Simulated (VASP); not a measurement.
# InAs in VASP: further runs, part 2 of 2

VASP 6.6.1. Earlier steps stand in the parts before.

## 5. Single point, PBE+D3(BJ)

This run uses another cell than the first one.

INCAR

```
PREC = Accurate
ENCUT = 400
EDIFF = 1E-6
ISMEAR = 0
SIGMA = 0.01
LREAL = F
LASPH = T
NELM = 120
ALGO = Normal
ISIF = 2
LWAVE = F
LCHARG = T
LDIPOL = T
IDIPOL = 3
DIPOL = 0.5 0.5 0.500
GGA = PE
IVDW = 12
LELF = T
LVHAR = T
LVACPOTAV = T
NBANDS = 16
GGA_COMPAT = F
NELMDL = -8
```

KPOINTS

```
regular mesh
0
Gamma
  9 9 1
```

POSCAR

```
InAs
1.0
    4.3420000000      0.0000000000      0.0000000000
   -2.1710000000      3.7602823032      0.0000000000
    0.0000000000      0.0000000000     28.0000000000
In As
1 1
Direct
    0.3333333333      0.6666666667      0.5153750000
    0.6666666667      0.3333333333      0.4846250000
```

Potentials or basis: VASP PAW PBE potentials, release 64 (In_d, As).

On the command line:

```console
$ cat potpaw_PBE.64/In_d/POTCAR potpaw_PBE.64/As/POTCAR > POTCAR
$ mpirun -np 1 vasp_std > vasp.out
```

OUTCAR:

```text
PREC = Accurate
   ENCUT = 400
   EDIFF = 1E-6
   ISMEAR = 0
   LREAL = F
   LASPH = T
   NELM = 120
   ISIF = 2
   GGA = PE
   IVDW = 12
   NELMDL = -8
 IVDW          = 12

 ion  position               nearest neighbor table
   1  0.333  0.667  0.515-   2 2.65   2 2.65   2 2.65
   2  0.667  0.333  0.485-   1 2.65   1 2.65   1 2.65

  LATTYP: Found a hexagonal cell.
 ALAT       =     4.3420000000
 C/A-ratio  =     6.4486411792

  Lattice vectors:

 A1 = (   4.3420000000,   0.0000000000,   0.0000000000)
 A2 = (  -2.1710000000,   3.7602823032,   0.0000000000)
 A3 = (   0.0000000000,   0.0000000000,  28.0000000000)

Analysis of symmetry for initial positions (statically):
=====================================================================
 Subroutine PRICEL returns:
 Original cell was already a primitive cell.

 Routine SETGRP: Setting up the symmetry group for a
 hexagonal supercell.

 Subroutine GETGRP returns: Found  6 space group operations
 (whereof  6 operations were pure point group operations)
 out of a pool of 24 trial point group operations.

The static configuration has the point symmetry C_3v.

Analysis of symmetry for dynamics (positions and initial velocities):
=====================================================================
 Subroutine PRICEL returns:
 Original cell was already a primitive cell.

 Routine SETGRP: Setting up the symmetry group for a
 hexagonal supercell.

 Subroutine GETGRP returns: Found  6 space group operations
 (whereof  6 operations were pure point group operations)
 out of a pool of 24 trial point group operations.

The dynamic configuration has the point symmetry C_3v.

 Subroutine INISYM returns: Found  6 space group operations
 (whereof  6 operations are pure point group operations),
 and found     1 'primitive' translations

----------------------------------------------------------------------------------------

                                     Primitive cell

  volume of cell :     457.1601

  direct lattice vectors                    reciprocal lattice vectors
     4.342000000  0.000000000  0.000000000     0.230308614  0.132968740  0.000000000
    -2.171000000  3.760282303  0.000000000     0.000000000  0.265937480  0.000000000
     0.000000000  0.000000000 28.000000000     0.000000000  0.000000000  0.035714286

  length of vectors
     4.342000000  4.342000000 28.000000000     0.265937480  0.265937480  0.035714286

  position of ions in fractional coordinates (direct lattice)
     0.333333333  0.666666667  0.515375000
     0.666666667  0.333333333  0.484625000

  ion indices of the primitive-cell ions
   primitive index   ion index
                 1           1
                 2           2

----------------------------------------------------------------------------------------

 KPOINTS: regular mesh

Automatic generation of k-mesh.
 Grid dimensions read from file:
 generate k-points for:    9    9    1

 Generating k-lattice:

  Cartesian coordinates                     Fractional coordinates (reciprocal lattice)
     0.025589846  0.014774304  0.000000000     0.111111111  0.000000000  0.000000000
     0.000000000  0.029548609  0.000000000     0.000000000  0.111111111  0.000000000
     0.000000000  0.000000000  0.035714286     0.000000000  0.000000000  1.000000000

  Length of vectors
     0.029548609  0.029548609  0.035714286

  Shift w.r.t. Gamma in fractional coordinates (k-lattice)
     0.000000000  0.000000000  0.000000000

 Subroutine IBZKPT returns following result:
 ===========================================

 Found     12 irreducible k-points:

 Following reciprocal coordinates:
            Coordinates               Weight
  0.000000  0.000000  0.000000      1.000000
  0.111111  0.000000  0.000000      6.000000
  0.222222 -0.000000  0.000000      6.000000
  0.333333  0.000000  0.000000      6.000000
  0.444444 -0.000000  0.000000      6.000000
  0.111111  0.111111  0.000000      6.000000
  0.222222  0.111111  0.000000     12.000000
  0.333333  0.111111  0.000000     12.000000
  0.444444  0.111111  0.000000      6.000000
  0.222222  0.222222  0.000000      6.000000
  0.333333  0.222222  0.000000     12.000000
  0.333333  0.333333  0.000000      2.000000
   k-points           NKPTS =     12   k-points in BZ     NKDIM =     12   number of bands    NBANDS=     16
   number of dos      NEDOS =    301   number of ions     NIONS =      2
   total plane-waves  NPLWV = 150528
   dimension x,y,z NGX =    28 NGY =   28 NGZ =  192
   dimension x,y,z NGXF=    56 NGYF=   56 NGZF=  384
   ions per type =               1   1
   NGX,Y,Z   is equivalent  to a cutoff of  10.72, 10.72, 11.40 a.u.
   NGXF,Y,Z  is equivalent  to a cutoff of  21.44, 21.44, 22.80 a.u.
 SYSTEM =  unknown system
   PREC   = accura    normal or accurate (medium, high low for compatibility)
   ISTART =      0    job   : 0-new  1-cont  2-samecut
   ICHARG =      2    charge: 1-file 2-atom 10-const
   ISPIN  =      1    spin polarized calculation?
   LNONCOLLINEAR =      F non collinear calculations
   LSORBIT =      F    spin-orbit coupling
   LASPH  =      T    aspherical Exc in radial PAW
   ENCUT  =  400.0 eV  29.40 Ry    5.42 a.u.   7.08  7.08 45.66*2*pi/ulx,y,z
   NELM   =    120;   NELMIN=  2; NELMDL= -8     # of ELM steps
   EDIFF  = 0.1E-05   stopping-criterion for ELM
   LREAL  =      F    real-space projection
   EDIFFG = 0.1E-04   stopping-criterion for IOM
   NSW    =      0    number of steps for IOM
   IBRION =     -1    ionic relax: 0-MD 1-quasi-New 2-CG
   NFREE  =      0    steps in history (QN), initial steepest desc. (CG)
   ISIF   =      2    stress and relaxation
   ISYM   =      2    0-nonsym 1-usesym 2-fastsym
   POTIM  = 0.5000    time-step for ionic-motion
   TEBEG  =    0.0;   TEEND  =   0.0 temperature during run
   PSTRESS=    0.0 pullay stress
   NELECT =      18.0000    total number of electrons
   NUPDOWN=      -1.0000    fix difference up-down
   EMIN   =  10.00;   EMAX   =-10.00  energy-range for DOS
   EFERMI =   0.00;   METHOD = LEGACY
   ISMEAR =     0;   SIGMA  =   0.01  broadening in eV -4-tet -1-fermi 0-gaus
   EFERMI_NEDOS =   21; number of points for ismear=-14 and -15
   IALGO  =     38    algorithm
   IMIX   =      4    mixing-type and parameters
     AMIX     =   0.40;   BMIX     =  1.00
     AMIX_MAG =   1.60;   BMIX_MAG =  1.00
  volume/ion in A,a.u.               =     228.58      1542.53
  Fermi-wavevector in a.u.,A,eV,Ry     =   0.556941  1.052467  4.220307  0.310184
  Thomas-Fermi vector in A             =   1.591324
   LORBIT       =      0    0 simple, 1 ext, 2 COOP (PROOUT), +10 PAW based schemes
   GGA     = PE    functional components
   LHFCALC =     F    Hartree Fock is set to
   AEXX    =    0.0000 exact exchange contribution
   IVDW    =    12    specifies the selected vdW correction
   LEPSILON=     F    determine dielectric tensor
   LRPA    =     F    only Hartree local field effects (RPA)
 non-spin polarized calculation
 Gauss-broadening in eV      SIGMA  =   0.01
  energy-cutoff  :      400.00
  volume of cell :      457.16
 maximum number of plane-waves:      8361
   NGX = 15   NGY = 15   NGZ = 91

 dipolmoment           0.000000      0.000000      0.000006 electrons x Angstroem

 number of electron      17.9999992 magnetization

 dipolmoment           0.000000      0.000000     -0.107388 electrons x Angstroem

 Free energy of the ion-electron system (eV)
  ---------------------------------------------------
  ext. energy  EPLUGINS =         0.00000000
  ---------------------------------------------------
  free energy    TOTEN  =        -6.86397822 eV

  energy without entropy =       -6.86397822  energy(sigma->0) =       -6.86397822

 E-fermi :  -3.5078     XC(G=0):  -1.5999

 val. band max:       -3.5946462758   @ k =   0.0000   0.0000   0.0000
 cond. band min:      -2.6576162839   @ k =   0.0000   0.0000   0.0000
 fundamental gap:      0.9370299919
 Fermi energy:        -3.5078116772

 k-point     1 :       0.0000    0.0000    0.0000
  band No.  band energies     occupation
      1     -17.7536      2.00000
      2     -17.6673      2.00000
      3     -17.6673      2.00000
      4     -17.5655      2.00000
      5     -17.5655      2.00000
      6     -14.0262      2.00000
[... 205 lines left out ...]
      3     -17.6727      2.00000
      4     -17.5760      2.00000
      5     -17.5315      2.00000
      6     -12.8277      2.00000
[... 8 lines left out ...]
     15       3.4945      0.00000
     16       3.7630      0.00000

------------------------ aborting loop because EDIFF is reached ----------------------------------------

 Edisp (eV)   -0.26423

 E8    (eV) :    -0.1302

  FORCE on cell =-STRESS in cart. coord.  units (eV):
  Direction    XX          YY          ZZ          XY          YZ          ZX
  --------------------------------------------------------------------------------------
  -------------------------------------------------------------------------------------
  Total      -0.71793    -0.71793    -0.51581     0.00000     0.00000     0.00000
  in kB      -2.51608    -2.51608    -1.80773     0.00000     0.00000     0.00000
  external pressure =       -2.28 kB  Pullay stress =        0.00 kB

 VOLUME and BASIS-vectors are now :
 -----------------------------------------------------------------------------
  energy-cutoff  :      400.00
  volume of cell :      457.16
      direct lattice vectors                 reciprocal lattice vectors
     4.342000000  0.000000000  0.000000000     0.230308614  0.132968740  0.000000000
    -2.171000000  3.760282303  0.000000000     0.000000000  0.265937480  0.000000000
     0.000000000  0.000000000 28.000000000     0.000000000  0.000000000  0.035714286

 POSITION                                       TOTAL-FORCE (eV/Angst)
 -----------------------------------------------------------------------------------
     -0.00000      2.50685     14.43050        -0.000000     -0.000000     -0.577315
      2.17100      1.25343     13.56950         0.000000      0.000000      0.577315
 -----------------------------------------------------------------------------------
    total drift:                               -0.000001      0.000001     -0.000396

  FREE ENERGIE OF THE ION-ELECTRON SYSTEM (eV)
  ---------------------------------------------------
  free  energy   TOTEN  =        -7.1282041247 eV

  energy  without entropy=       -7.1282041247  energy(sigma->0) =       -7.12820412

 vacuum level on the upper side and lower side of the slab         0.475         1.666
```

Run time: 63 s. Hardware: 1 thread of Intel Xeon 6975P-C (Granite Rapids), shared host; peak memory 0.4 GiB.

What came out:

* Free energy: -7.1282 eV
* Largest force: 0.577 eV/Å
* Band gap on the k mesh: 0.94 eV
* Dispersion energy per atom: -0.132 eV

Forces in eV/Å, atoms in the order of the input:
```
In   0.000  0.000 -0.577
As   0.000  0.000  0.577
```

Levels at points of the mesh, in eV from the valence-band top:
```tsv
k point	band 6	band 7	band 8	band 9	band 10	band 11	band 12	band 13
(0.00, 0.00, 0.00)	-10.43	-2.83	0.00	0.00	0.94	2.57	4.15	4.60
```

Caveat: spin-orbit coupling is left out, which moves the levels of the heavy elements.

## 6. Single point, PBE+D3(BJ)

This run uses another cell than the first one.

INCAR

```
PREC = Accurate
ENCUT = 400
EDIFF = 1E-6
ISMEAR = 0
SIGMA = 0.01
LREAL = False
LASPH = True
NELM = 120
ALGO = Normal
ISIF = 2
LWAVE = False
LCHARG = False
LDIPOL = True
IDIPOL = 3
DIPOL = 0.5 0.5 0.500
GGA = PE
IVDW = 12
NBANDS = 16
GGA_COMPAT = False
NELMDL = -8
```

KPOINTS is that of step 5.

POSCAR

```
InAs
1.0
    4.3420000000      0.0000000000      0.0000000000
   -2.1710000000      3.7602823032      0.0000000000
    0.0000000000      0.0000000000     28.0000000000
In As
1 1
Direct
    0.3333333333      0.6666666667      0.5025535714
    0.6666666667      0.3333333333      0.4974464286
```

Potentials or basis: VASP PAW PBE potentials, release 64 (In_d, As).

On the command line:

```console
$ cat potpaw_PBE.64/In_d/POTCAR potpaw_PBE.64/As/POTCAR > POTCAR
$ mpirun -np 1 vasp_std > vasp.out
```

It took 62 s on 1 thread of Intel Xeon 6975P-C (Granite Rapids), shared host; peak memory 0.42 GiB.

Results (log left out):

- Free energy: -7.0311 eV
- Largest force: 0.212 eV/Å
- Band gap on the k mesh: zero (bands 9 and 10 overlap by 0.18 eV)
- Dispersion energy per atom: -0.134 eV

Forces in eV/Å, atoms in the order of the input:
```
In   0.000  0.000  0.212
As   0.000  0.000 -0.212
```

Levels at points of the mesh, in eV from the Fermi level:
```
           k point  band 7  band 8  band 9  band 10  band 11  band 12
(0.00, 0.00, 0.00)   -1.80   -0.60   -0.60    -0.18     3.98     4.59
```

Caveat: spin-orbit coupling is left out, which moves the levels of the heavy elements.

## 7. Summary

| cell | gap on the mesh (eV) | largest force (eV/Å) |
| --- | --- | --- |
| a = 4.286, b = 4.286, c = 28.000 Å, angles 90.0, 90.0, 120.0°, 2 atoms, atomic positions A | 0.78 | 1.01 |
| a = 4.342, b = 4.342, c = 28.000 Å, angles 90.0, 90.0, 120.0°, 2 atoms, atomic positions B | 0.01 | 0.37 |
| a = 4.342, b = 4.342, c = 28.000 Å, angles 90.0, 90.0, 120.0°, 2 atoms, atomic positions C | 0.64 | 0.20 |
| a = 4.342, b = 4.342, c = 28.000 Å, angles 90.0, 90.0, 120.0°, 2 atoms, atomic positions D | 0.94 | 0.58 |
| a = 4.342, b = 4.342, c = 28.000 Å, angles 90.0, 90.0, 120.0°, 2 atoms, atomic positions E | none | 0.21 |

Alike in all rows: task single point; level PBE+D3(BJ); potentials or basis VASP PAW PBE potentials, release 64 (In_d, As); no spin polarisation; k mesh 9 × 9 × 1; cutoff (eV) 400; smearing gaussian 0.01 eV.

Caveats: spin-orbit coupling is left out, which moves the levels of the heavy elements.

Total energies depend on the potentials used, so only differences within one code and one set of settings carry meaning.
